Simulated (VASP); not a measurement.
Here is a VASP 6.6.1 calculation.

Contents of INCAR:

```
ALGO = Normal
EDIFF = 1E-6
ENCUT = 750
GGA = PS
GGA_COMPAT = F
ISIF = 2
ISMEAR = -1
LASPH = T
LCHARG = F
LREAL = F
LWAVE = F
NBANDS = 13
NELM = 120
PREC = Accurate
SIGMA = 0.05
```

KPOINTS

```
k-points
0
Gamma
  8 8 8
```

Contents of POSCAR:

```
Li2S
1.0
    0.0000000000      2.9002886734      2.9002886734
    2.9002886734      0.0000000000      2.9002886734
    2.9002886734      2.9002886734      0.0000000000
S Li
1 2
Direct
    0.0000000000      0.0000000000      0.0000000000
    0.7500000000      0.7500000000      0.7500000000
    0.2500000000      0.2500000000      0.2500000000
```

Potentials or basis: VASP PAW PBE potentials, release 64 (S, Li_sv).

Command:

```bash
$ cat potpaw_PBE.64/S/POTCAR potpaw_PBE.64/Li_sv/POTCAR > POTCAR
$ mpirun -np 1 vasp_std > vasp.out
```

**Question.** What does it give for the band gap on the k mesh?

**Answer.** 3.25 eV, indirect (least direct gap 3.84 eV).

**Question.** Predict the pressure.

**Answer.** -2.9 GPa.

Caveat: the PAW data sets were made with another functional, which shifts forces and pressure a little. A k mesh can miss the band edges.

Time and hardware: the PBEsol single point behind this (3 atoms in its input) took 23 s on one MPI rank of Intel Xeon 6975P-C (Granite Rapids). The host was shared with other jobs.
